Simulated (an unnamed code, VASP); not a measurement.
**In3Sb2As: VASP beside the unnamed code**

Contents of INCAR:

```
ALGO = Fast
EDIFF = 1E-6
EDIFFG = -0.01
ENCUT = 600
GGA = PE
IBRION = 2
ISIF = 3
ISMEAR = 0
LASPH = True
LCHARG = False
LREAL = False
LWAVE = False
NELM = 80
NSW = 100
PREC = Accurate
SIGMA = 0.1
```

The input KPOINTS:

```
k-points
0
Gamma
  12 2 12
```

Contents of POSCAR:

```
In3Sb2As
1.0
    3.0136320578      0.0000000000      0.0000000000
    0.0000000000     18.3945659165      0.0000000000
    0.0000000000      0.0000000000      3.0110387393
In Sb As
3 2 1
Direct
    0.0000000000      0.1599909511      0.9091714921
    0.0000000000      0.5000000000      0.8401477393
    0.0000000000      0.8400090489      0.9091714921
    0.0000000000      0.3301371633      0.8862774989
    0.0000000000      0.6698628367      0.8862774989
    0.0000000000      0.0000000000      0.8189542787
```

Input for the unnamed code:

```yaml
crystal:
  lattice:
    - [3.0136320578, 0.0, 0.0]
    - [0.0, 18.3945659165, 0.0]
    - [0.0, 0.0, 3.0110387393]
  atoms:
    - { symbol: In, position: [0.0, 0.1599909511, 0.9091714921] }
    - { symbol: In, position: [0.0, 0.5, 0.8401477393] }
    - { symbol: In, position: [0.0, 0.8400090489, 0.9091714921] }
    - { symbol: Sb, position: [0.0, 0.3301371633, 0.8862774989] }
    - { symbol: Sb, position: [0.0, 0.6698628367, 0.8862774989] }
    - { symbol: As, position: [0.0, 0.0, 0.8189542787] }
basis:
  ecutwfc: 420
kpoints:
  mp_grid: { grid: [12, 2, 12] }
hamiltonian:
  xc: pbe
scf:
  occupations: { method: gaussian, width: 0.1 }
output:
  forces: true
  stress: true
  eigenvalues: true
relax:
  adjacent_minimum: "off"
  f_tol: 0.01
  max_steps: 80
  cell: { stress_tol: 0.05 }
```

Alike in both runs: task relaxation of cell and atoms; functional PBE; k mesh 12 × 2 × 12; occupations gaussian, width 0.1 eV; no spin polarisation.

|  | VASP | unnamed code |
| --- | --- | --- |
| version | VASP 6.6.1 | unnamed code |
| potentials or method | VASP PAW PBE potentials, release 64 (In_d, Sb, As) | scalar-relativistic, plane waves, PAW |
| plane-wave cutoff (eV) | 600 | 420 |
| valence electrons in the cell | 54 | 84 |

|  | VASP | unnamed code | unnamed code less VASP |
| --- | --- | --- | --- |
| gap on the k mesh at the Fermi level, each at its own relaxed structure (eV) | none | none | - |
| relaxed volume (Å³/atom) | 28.02 | 27.98 | -0.038 |
| relaxed length of the cell vector where the two differ most in proportion (Å) | 18.208 | 18.157 | -0.0510 |

A gap of «none» marks a metal or a gap that the smearing closes. VASP's potentials hold 54 valence electrons a cell and the unnamed code's 84, so a difference there can come from the potentials and not from the codes.

Neither program's run includes spin-orbit coupling.

Cost of the runs:

- unnamed code: 28 min of wall time on 1 thread of an Intel Xeon at 2.5 GHz (Skylake/Cascade Lake), started by `dft run input.yaml --threads 1 --pin off --max-ram 2560MiB --backend cpu --events-out ev --progress --plain --runs-dir out`.

Each run was timed once on a host shared with other jobs, which can slow it. The unnamed code's time covers its whole relaxation, of 9 steps. The unnamed code was a development build.
